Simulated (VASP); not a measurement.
# In2BiP: single point with PBE

The system is In2BiP.

```
CELL_PARAMETERS angstrom
4.42175 0.00000 0.00000
-2.21088 3.82935 0.00000
0.00000 0.00000 7.25623
ATOMIC_POSITIONS crystal
In 0.00000 0.00000 0.50020
In 0.66667 0.33333 0.00020
Bi 0.00000 0.00000 0.87480
P 0.66667 0.33333 0.37480
```

```
Program                : VASP 6.6.1
Task                   : single point
Functional             : PBE
Potentials or basis    : VASP PAW PBE potentials, release 64 (In_d, Bi_d, P)
Cutoff                 : 500 eV
k mesh                 : 6 × 6 × 4
Occupations            : gaussian, width 0.1 eV
Spin                   : no spin polarisation
Dipole correction      : no
Further INCAR settings : ALGO = Normal; EDIFF = 1e-06; NBANDS = 31
```

```
Pressure               : 4.6 GPa
Largest force          : 1.970 eV/Å
Band gap on the k mesh : zero (filled and empty bands touch)
```

Forces on the atoms (eV/Å):
```
In   0.000  0.000 -1.946
In   0.000  0.000  1.970
Bi   0.000  0.000  0.068
P    0.000  0.000 -0.092
```

Stress tensor (GPa, compression positive):
```
4.71 0.00 0.00
0.00 4.71 0.00
0.00 0.00 4.34
```

Levels at points of the mesh, in eV from the Fermi level:
```csv
k point,band 21,band 22,band 23,band 24,band 25,band 26
"(0.00, 0.00, 0.00)",-0.70,-0.30,0.00,0.00,0.33,3.19
"(0.50, 0.00, 0.00)",-2.41,-2.05,-1.15,1.20,1.61,3.21
"(0.00, 0.00, 0.50)",-0.98,-0.38,-0.38,0.68,0.94,3.78
"(0.50, 0.00, 0.50)",-1.91,-1.90,-1.85,0.95,1.04,2.50
```

Run time: 93 s on 1 thread of Intel Xeon 8481C, on a shared host, peak memory 0.27 GiB.

Caveat: the cell stands under pressure; spin-orbit coupling is left out, which moves the levels of the heavy elements; forces of over 1 eV/Å act on the atoms, so gaps and moduli don't describe the material at rest.
